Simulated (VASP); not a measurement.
# H3C2N in VASP: notebook

H3C2N is run at these levels: PBE+D3(BJ); tasks: single point.

All numbers are computed with VASP 6.6.1; they aren't measurements. Logs are shortened: lines on timing, memory, paths and dates and some standing lists are left out, and cuts for length are marked.

## Step 1: The cell of the first run

The cell holds a disordered packing, 36 atoms: a = 8.052 Å, b = 8.052 Å, c = 8.052 Å, α = 90.00°, β = 90.00°, γ = 90.00°.

## Step 2: Single point, PBE+D3(BJ)

File INCAR:

```
ALGO     = Normal         # electronic algorithm
EDIFF    = 1E-6           # SCF threshold, eV
ENCUT    = 520            # plane-wave cutoff, eV
GGA      = PE             # functional
GGA_COMPAT= False        
ISIF     = 2              # what is computed and relaxed
ISMEAR   = -1             # smearing method
IVDW     = 12             # dispersion correction
LASPH    = True           # aspherical terms in the spheres
LCHARG   = False          # write CHGCAR
LREAL    = Auto         
LWAVE    = False          # write WAVECAR
NBANDS   = 72             # bands
NELM     = 120            # most SCF steps
PREC     = Accurate       # precision mode
SIGMA    = 0.05           # smearing width, eV
```

File KPOINTS:

```
k-points
0
Gamma
  1 1 1
```

File POSCAR:

```
H3C2N
1.0
    8.0517480000      0.0000000000      0.0000000000
    0.0000000000      8.0517480000      0.0000000000
    0.0000000000      0.0000000000      8.0517480000
C N H
12 6 18
Direct
    0.6805727154      0.7348093855      0.2033844080
    0.6695067953      0.5419195931      0.2844599707
    0.2596082242      0.2261744903      0.9541530609
    0.3341883030     -0.0090166756      0.9544262935
    0.7089019676      0.3739312259      0.8034777045
    0.8258827773      0.2842488364      0.8793494282
    0.0595771254      0.2953023368      0.4041731063
    0.2402211296      0.2912535266      0.5399324470
    0.6194182928     -0.0926258497      0.4390351014
    0.5140622881      0.0701462589      0.5339710085
    0.2631229889      0.6507903625      0.8329744051
    0.1743844939      0.6746485359      0.5886423669
    0.3706648544      0.5822089812      0.3824759543
    0.3076847413     -0.0482007137      1.1878290279
    0.9467633612      0.4635515170      0.9349398416
    0.5083989216      0.2891297641      0.5800231204
    0.5165958994     -0.0032042732      0.7477134158
    0.0040736496      0.7481108450      0.7186514034
    0.7983359638      1.0413763570      0.0977303314
    0.7984725801      0.5301457522      0.1945291879
    0.6697800279      1.0250196603      0.1252398858
    0.3012016770      0.2780017457      1.3574567907
   -0.7179559022      0.6307201865      0.7096844064
    0.0140093803      0.1724346067      1.2379423698
    0.7219922929      0.8515045429      0.9800853181
    0.2402956476      0.5325551669      1.2722206408
    1.0577827324     -0.0300431658      1.0167730038
    0.2256777038      0.3401124824      0.2102400622
    0.2404198442      0.1659391228      0.5253890211
    0.3038967439      0.9081630473      0.5006490516
    0.3156333258      0.1957338953      0.5151303791
    1.0710717722      0.1798864048      0.5495080075
    0.4082715952      0.1416711005      0.3534636206
   -0.0286521635      0.4308505433      1.1489306421
    0.1017046236      0.2862111432      1.1528304165
    0.6603410837      0.4627442389      0.9449873493
```

Potentials or basis: VASP PAW PBE potentials, release 64 (C, N, H).

Started as:

```bash
$ cat potpaw_PBE.64/C/POTCAR potpaw_PBE.64/N/POTCAR potpaw_PBE.64/H/POTCAR > POTCAR
$ mpirun -np 1 vasp_gam > vasp.out
```

OUTCAR:

```text
EDIFF = 1E-6
   ENCUT = 520
   GGA = PE
   ISIF = 2
   ISMEAR = -1
   IVDW = 12
   LASPH = True
   LREAL = Auto
   NELM = 120
   PREC = Accurate
 IVDW          = 12

 ion  position               nearest neighbor table
   1  0.681  0.735  0.203-   2 1.69
   2  0.670  0.542  0.284-  20 1.27   1 1.69
   3  0.260  0.226  0.954-   4 1.99
   4  0.334  0.991  0.954-  14 1.92   3 1.99
   5  0.709  0.374  0.803-   6 1.33  36 1.40
   6  0.826  0.284  0.879-   5 1.33  15 1.80
   7  0.060  0.295  0.404-   8 1.82
   8  0.240  0.291  0.540-  31 1.00  29 1.02   7 1.82
   9  0.619  0.907  0.439-  10 1.74
  10  0.514  0.070  0.534-   9 1.74  16 1.80  17 1.82
  11  0.263  0.651  0.833-  23 1.02
  12  0.174  0.675  0.589-  23 1.35  18 1.82
  13  0.371  0.582  0.382-
  14  0.308  0.952  0.188-   4 1.92
  15  0.947  0.464  0.935-   6 1.80
  16  0.508  0.289  0.580-  10 1.80
  17  0.517  0.997  0.748-  10 1.82
  18  0.004  0.748  0.719-  12 1.82
  19  0.798  0.041  0.098-
  20  0.798  0.530  0.195-   2 1.27
  21  0.670  0.025  0.125-
  22  0.301  0.278  0.357-
  23  0.282  0.631  0.710-  11 1.02  12 1.35
  24  0.014  0.172  0.238-
  25  0.722  0.852  0.980-
  26  0.240  0.533  0.272-
  27  0.058  0.970  0.017-
  28  0.226  0.340  0.210-
  29  0.240  0.166  0.525-  31 0.66   8 1.02
  30  0.304  0.908  0.501-
  31  0.316  0.196  0.515-  29 0.66   8 1.00
  32  0.071  0.180  0.550-
  33  0.408  0.142  0.353-
  34  0.971  0.431  0.149-
  35  0.102  0.286  0.153-
  36  0.660  0.463  0.945-   5 1.40

  LATTYP: Found a simple cubic cell.
 ALAT       =     8.0517480000

  Lattice vectors:

 A1 = (   8.0517480000,   0.0000000000,   0.0000000000)
 A2 = (   0.0000000000,   8.0517480000,   0.0000000000)
 A3 = (   0.0000000000,   0.0000000000,   8.0517480000)

Analysis of symmetry for initial positions (statically):
=====================================================================
 Subroutine PRICEL returns:
 Original cell was already a primitive cell.

 Routine SETGRP: Setting up the symmetry group for a
 simple cubic supercell.

 Subroutine GETGRP returns: Found  1 space group operations
 (whereof  1 operations were pure point group operations)
 out of a pool of 48 trial point group operations.

The static configuration has the point symmetry C_1 .
[... 156 lines left out ...]
   NELM   =    120;   NELMIN=  2; NELMDL= -5     # of ELM steps
   EDIFF  = 0.1E-05   stopping-criterion for ELM
   LREAL  =      T    real-space projection
   EDIFFG = 0.1E-04   stopping-criterion for IOM
   NSW    =      0    number of steps for IOM
   IBRION =     -1    ionic relax: 0-MD 1-quasi-New 2-CG
   NFREE  =      0    steps in history (QN), initial steepest desc. (CG)
   ISIF   =      2    stress and relaxation
   ISYM   =      2    0-nonsym 1-usesym 2-fastsym
   POTIM  = 0.5000    time-step for ionic-motion
   TEBEG  =    0.0;   TEEND  =   0.0 temperature during run
   PSTRESS=    0.0 pullay stress
   NELECT =      96.0000    total number of electrons
   NUPDOWN=      -1.0000    fix difference up-down
   EMIN   =  10.00;   EMAX   =-10.00  energy-range for DOS
   EFERMI =   0.00;   METHOD = LEGACY
   ISMEAR =    -1;   SIGMA  =   0.05  broadening in eV -4-tet -1-fermi 0-gaus
   EFERMI_NEDOS =   21; number of points for ismear=-14 and -15
   IALGO  =     38    algorithm
   IMIX   =      4    mixing-type and parameters
     AMIX     =   0.40;   BMIX     =  1.00
     AMIX_MAG =   1.60;   BMIX_MAG =  1.00
  volume/ion in A,a.u.               =      14.50        97.85
  Fermi-wavevector in a.u.,A,eV,Ry     =   0.930983  1.759303 11.792568  0.866729
  Thomas-Fermi vector in A             =   2.057429
   LORBIT       =      0    0 simple, 1 ext, 2 COOP (PROOUT), +10 PAW based schemes
   GGA     = PE    functional components
   LHFCALC =     F    Hartree Fock is set to
   AEXX    =    0.0000 exact exchange contribution
   IVDW    =    12    specifies the selected vdW correction
   LEPSILON=     F    determine dielectric tensor
   LRPA    =     F    only Hartree local field effects (RPA)
 non-spin polarized calculation
  energy-cutoff  :      520.00
  volume of cell :      522.00
 maximum number of plane-waves:      6999
 NGX is ok and might be reduce to    60

 number of electron      95.9999999 magnetization

 Free energy of the ion-electron system (eV)
  ---------------------------------------------------
  ext. energy  EPLUGINS =         0.00000000
  ---------------------------------------------------
  free energy    TOTEN  =      -125.26858214 eV

  energy without entropy =     -125.06106435  energy(sigma->0) =     -125.16482325

 E-fermi :  -2.3307     XC(G=0):  -6.9585

 val. band max:       -2.3705012677   @ k =   0.0000   0.0000   0.0000
 cond. band min:      -2.3021058582   @ k =   0.0000   0.0000   0.0000
 fundamental gap:      0.0683954095
 Fermi energy:        -2.3307203285

 k-point     1 :       0.0000    0.0000    0.0000
  band No.  band energies     occupation
      1     -20.8937      2.00000
      2     -17.0152      2.00000
      3     -16.6139      2.00000
      4     -16.4719      2.00000
      5     -15.1331      2.00000
      6     -14.9995      2.00000
[... 52 lines left out ...]
     59      -0.8814      0.00000
     60      -0.8471      0.00000
 [bands above 60 left out]

------------------------ aborting loop because EDIFF is reached ----------------------------------------

 Edisp (eV)   -2.46829

 E8    (eV) :    -0.5900

  FORCE on cell =-STRESS in cart. coord.  units (eV):
  Direction    XX          YY          ZZ          XY          YZ          ZX
  --------------------------------------------------------------------------------------
  -------------------------------------------------------------------------------------
  Total     -36.83072   -41.27205   -53.42430     1.53458    -1.13031     0.71847
  in kB    -113.04473  -126.67653  -163.97549     4.71010    -3.46926     2.20521
  external pressure =     -134.57 kB  Pullay stress =        0.00 kB

 VOLUME and BASIS-vectors are now :
 -----------------------------------------------------------------------------
  energy-cutoff  :      520.00
  volume of cell :      522.00
      direct lattice vectors                 reciprocal lattice vectors
     8.051748000  0.000000000  0.000000000     0.124196634  0.000000000  0.000000000
     0.000000000  8.051748000  0.000000000     0.000000000  0.124196634  0.000000000
     0.000000000  0.000000000  8.051748000     0.000000000  0.000000000  0.124196634

 POSITION                                       TOTAL-FORCE (eV/Angst)
 -----------------------------------------------------------------------------------
      5.47980      5.91650      1.63760        -0.694865     -5.246680      2.055086
      5.39070      4.36340      2.29040         1.053300      6.543177     -3.684070
      2.09030      1.82110      7.68260         1.085168     -4.112021      0.557686
      2.69080      7.97915      7.68480        -2.273696      2.841647      2.849516
      5.70790      3.01080      6.46940        -0.602152      1.039243      3.358150
      6.64980      2.28870      7.08030         1.532621      3.844176      0.367199
[... 28 lines left out ...]
      0.81890      2.30450      1.23055         1.168824      0.283897      0.841480
      5.31690      3.72590      7.60880         0.030043     -1.671651     -2.936255
 -----------------------------------------------------------------------------------
    total drift:                               -0.001522     -0.004881     -0.022059

  FREE ENERGIE OF THE ION-ELECTRON SYSTEM (eV)
  ---------------------------------------------------
  free  energy   TOTEN  =      -127.7368728065 eV

  energy  without entropy=     -127.5293550128  energy(sigma->0) =     -127.63311391
```

OSZICAR:

```text
N       E                     dE             d eps       ncg     rms          rms(c)
DAV:   1     0.595567122595E+03    0.59557E+03   -0.44937E+04   144   0.117E+03
DAV:   2    -0.473833413636E+02   -0.64295E+03   -0.60667E+03   192   0.233E+02
DAV:   3    -0.127596395027E+03   -0.80213E+02   -0.74701E+02   176   0.822E+01
[... 18 lines left out ...]
DAV:  22    -0.125268573944E+03   -0.16475E-04   -0.56849E-05   168   0.240E-02    0.205E-02
DAV:  23    -0.125268577044E+03   -0.31003E-05   -0.19032E-05   200   0.134E-02    0.774E-03
DAV:  24    -0.125268580655E+03   -0.36108E-05   -0.43109E-06   152   0.825E-03    0.426E-03
DAV:  25    -0.125268581835E+03   -0.11800E-05   -0.12290E-06   104   0.466E-03    0.253E-03
DAV:  26    -0.125268582144E+03   -0.30908E-06   -0.48167E-07    96   0.298E-03
   1 F= -.12773687E+03 E0= -.12763311E+03  d E =-.207518E+00
```

It took 86 s on 1 thread of Intel Xeon 8481C, shared host; peak memory 0.53 GiB.

What came out:

```
Free energy                : -127.7369 eV
Pressure                   : -13.5 GPa
Largest force              : 11.942 eV/Å
Dispersion energy per atom : -0.069 eV
```

Forces in eV/Å, atoms in the order of the input:
```
C   -0.695 -5.247  2.055
C    1.053  6.543 -3.684
C    1.085 -4.112  0.558
C   -2.274  2.842  2.850
C   -0.602  1.039  3.358
C    1.533  3.844  0.367
C   -0.001 -1.485  1.259
C   -4.019  9.126 -0.776
C   -2.703  2.878  1.653
C    1.305 -1.078  1.767
C   -3.728  2.487  4.695
C   -4.349  2.666  2.442
N   -2.891 -0.257 -1.471
N    0.277  1.546 -3.748
N   -0.634 -3.658  1.675
N   -0.474 -3.666 -0.378
N   -0.109  1.189 -2.417
N    6.935 -2.734 -2.695
H   -3.668 -0.203  0.626
H   -1.141 -0.520  0.767
H    3.819  0.611 -0.851
H    0.399 -0.210 -0.180
H    2.330 -1.544 -5.486
H    1.008  1.022  1.643
H   -0.627 -0.610  1.660
H    2.900  0.797  2.226
H    1.757  0.381  0.133
H   -0.690 -0.331 -1.192
H   -7.601 -8.438  1.344
H    0.801 -0.415  0.225
H   11.638 -2.072 -1.689
H   -1.213  1.148 -1.260
H   -0.188 -0.385 -0.497
H   -0.434  0.235 -2.884
H    1.169  0.284  0.841
H    0.030 -1.672 -2.936
```

Stress tensor (GPa, compression positive):
```
-11.30   0.47   0.22
  0.47 -12.67  -0.35
  0.22  -0.35 -16.40
```

Caveat: the k points lie up to 0.78 Å⁻¹ apart.

## Step 3: Single point, PBE+D3(BJ)

File INCAR:

```
SYSTEM = H3C2N
PREC = Accurate
ENCUT = 520
EDIFF = 1E-6
ISMEAR = -1
SIGMA = 0.05
LREAL = Auto
LASPH = .True.
NELM = 120
ALGO = Normal
ISIF = 2
LWAVE = .False.
LCHARG = .False.
GGA = PE
IVDW = 12
NBANDS = 72
GGA_COMPAT = .False.
```

File KPOINTS:

```
Automatic mesh
0
Gamma
  1 1 1
  0 0 0
```

File POSCAR:

```
H3C2N
1.0
    8.0517480000      0.0000000000      0.0000000000
    0.0000000000      8.0517480000      0.0000000000
    0.0000000000      0.0000000000      8.0517480000
C N H
12 6 18
Direct
    0.7384856059      0.7331575703      0.2339616193
    0.6594717073      0.5811533098      0.2907319007
    0.2176173422      0.1551340156      0.9123112149
    0.2931413154     -0.0030055585      0.9800232198
    0.6867577078      0.3712361589      0.8658616738
    0.8173380488      0.3282144449      0.9307668347
    0.0612041013      0.2557457089      0.4242308627
    0.2295650584      0.2838265678      0.5377341665
    0.6192071585      0.0254478903      0.4029808186
    0.5553576689      0.0527959891      0.5573820741
    0.2684758639      0.6510760148      0.8128545503
    0.1442792298      0.6916510551      0.6598318775
    0.4461639882      0.5668458576      0.3546310689
    0.3193592249     -0.0468593900      1.1648650703
    0.9561774661      0.4198343018      0.9845439773
    0.4236719778      0.3005558545      0.5948521986
    0.5452853219      0.0053777143      0.6754558141
   -0.0067687166      0.7620953860      0.6947187120
    0.8082965339      0.9342567601      0.2193809344
    0.8051295197      0.6159283674      0.2571118719
    0.7360886108      0.8632659641      0.1574937517
    0.2472258198      0.2129475488      1.1043937292
   -0.2193436754      0.3145652348      0.7248115564
    0.0181202889      0.1088459301      1.0678550794
    0.6086752839      0.5697272195      0.9522528524
    0.4433447246      0.4966871790      1.0571369099
    0.8519019721      0.1931381856      0.9230666434
    0.1446394000      0.3337784541      0.2542305099
    0.1767566496      0.1416214218      0.4640855625
    0.1208184856      0.5533084245      0.4909492945
    0.4266154380      0.2576583370      0.4862049831
    0.9221848473      0.1685720914      0.4109666621
    0.4841433189      0.1172664619      0.3354923676
    0.1212407542      0.5283945797      1.0482568506
    0.2242121835      0.4241936037      0.9188687972
    0.5471855304      0.6276525296      0.8961532328
```

Potentials or basis: VASP PAW PBE potentials, release 64 (C, N, H).

Started as:

```bash
$ cat potpaw_PBE.64/C/POTCAR potpaw_PBE.64/N/POTCAR potpaw_PBE.64/H/POTCAR > POTCAR
$ mpirun -np 1 vasp_gam > vasp.out
```

OUTCAR:

```text
SYSTEM = H3C2N
   PREC = Accurate
   ENCUT = 520
   EDIFF = 1E-6
   ISMEAR = -1
   LREAL = Auto
   LASPH = .True.
   NELM = 120
   ISIF = 2
   GGA = PE
   IVDW = 12
 IVDW          = 12

 ion  position               nearest neighbor table
   1  0.738  0.733  0.234-  20 1.10  21 1.22   2 1.45
   2  0.659  0.581  0.291-  20 1.24   1 1.45  13 1.80
   3  0.218  0.155  0.912-   4 1.51
   4  0.293  0.997  0.980-   3 1.51  14 1.54
   5  0.687  0.371  0.866-   6 1.22  23 1.44
[... 340 lines left out ...]
  Total     -40.09332   -16.27082    -7.65763    -8.43363    -8.01080    -5.15988
  in kB    -123.05863   -49.94010   -23.50359   -25.88538   -24.58759   -15.83725
  external pressure =      -65.50 kB  Pullay stress =        0.00 kB

 VOLUME and BASIS-vectors are now :
 -----------------------------------------------------------------------------
  energy-cutoff  :      520.00
  volume of cell :      522.00
      direct lattice vectors                 reciprocal lattice vectors
     8.051748000  0.000000000  0.000000000     0.124196634  0.000000000  0.000000000
     0.000000000  8.051748000  0.000000000     0.000000000  0.124196634  0.000000000
     0.000000000  0.000000000  8.051748000     0.000000000  0.000000000  0.124196634

 POSITION                                       TOTAL-FORCE (eV/Angst)
 -----------------------------------------------------------------------------------
      5.94610      5.90320      1.88380        -2.373780     -3.636206      1.292503
      5.30990      4.67930      2.34090        -6.081920      5.086780      0.203294
      1.75220      1.24910      7.34570        -0.170383     -1.086748      4.214695
      2.36030      8.02755      7.89090         0.493489     -0.359040      9.210449
      5.52960      2.98910      6.97170        -7.131800      0.813177     -6.940274
      6.58100      2.64270      7.49430        11.973818     -0.341499      5.817203
[... 28 lines left out ...]
      1.80530      3.41550      7.39850        -0.313083      1.502584      0.298082
      4.40580      5.05370      7.21560        -0.271579      0.116862      0.301442
 -----------------------------------------------------------------------------------
    total drift:                                0.012269     -0.004545      0.016840

  FREE ENERGIE OF THE ION-ELECTRON SYSTEM (eV)
  ---------------------------------------------------
  free  energy   TOTEN  =      -153.8454384451 eV

  energy  without entropy=     -153.6576533664  energy(sigma->0) =     -153.75154591
```

OSZICAR:

```text
N       E                     dE             d eps       ncg     rms          rms(c)
DAV:   1     0.644701728885E+03    0.64470E+03   -0.45908E+04   144   0.117E+03
DAV:   2    -0.744887206194E+02   -0.71919E+03   -0.67513E+03   184   0.245E+02
DAV:   3    -0.163143687531E+03   -0.88655E+02   -0.83929E+02   176   0.893E+01
[... 16 lines left out ...]
DAV:  20    -0.151733045187E+03   -0.72221E-04   -0.89051E-05   160   0.363E-02    0.251E-02
DAV:  21    -0.151733056011E+03   -0.10824E-04   -0.27284E-05   176   0.179E-02    0.145E-02
DAV:  22    -0.151733058798E+03   -0.27868E-05   -0.91526E-06   160   0.102E-02    0.641E-03
DAV:  23    -0.151733060131E+03   -0.13333E-05   -0.27054E-06   112   0.579E-03    0.540E-03
DAV:  24    -0.151733060502E+03   -0.37073E-06   -0.10438E-06   104   0.356E-03
   1 F= -.15384544E+03 E0= -.15375155E+03  d E =-.187785E+00
```

It took 2.1 min on 1 thread of Intel Xeon (Emerald Rapids), shared host; peak memory 0.47 GiB.

Results:

```yaml
Free_energy: -153.8454 eV
Pressure: -6.6 GPa
Largest_force: 29.056 eV/Å
Dispersion_energy_per_atom: -0.059 eV
```

Forces on the atoms (eV/Å):
```
C    -2.374  -3.636   1.293
C    -6.082   5.087   0.203
C    -0.170  -1.087   4.215
C     0.493  -0.359   9.210
C    -7.132   0.813  -6.940
C    11.974  -0.341   5.817
C     4.772   0.468   0.187
C    -0.567  -0.053   0.755
C    -2.471   3.296  -3.749
C     4.460   7.309 -23.143
C    -1.889   0.216  -1.344
C    -5.544  -0.098   2.167
N     3.702  -0.781  -2.348
N    -0.893   1.066  -9.313
N    -1.073  -0.697   0.306
N    -8.484   2.637   2.237
N    -3.232  -9.805  27.160
N     6.970  -2.714  -1.252
H    -0.153   0.710   0.609
H     4.952  -0.995  -0.606
H    -0.123  -0.710  -0.484
H    -0.674   0.197  -2.654
H    -2.281   1.275   1.401
H     0.723   0.379  -1.260
H    -0.287   0.090  -0.287
H    -0.272   0.403   1.155
H     0.096  -0.546   0.517
H    -1.401  -1.313   1.486
H    -0.262  -0.115  -0.591
H     0.889   1.766   1.718
H     2.006  -2.128  -5.667
H     2.874   1.603   0.718
H     2.535  -1.998  -0.352
H    -0.497  -1.557  -1.764
H    -0.313   1.503   0.298
H    -0.272   0.117   0.301
```

Stress tensor (GPa, compression positive):
```
-12.31  -2.59  -1.58
 -2.59  -4.99  -2.46
 -1.58  -2.46  -2.35
```

Caveat: the k points lie up to 0.78 Å⁻¹ apart; atoms lie so close that the PAW spheres overlap strongly, which falsifies energies and pressures.
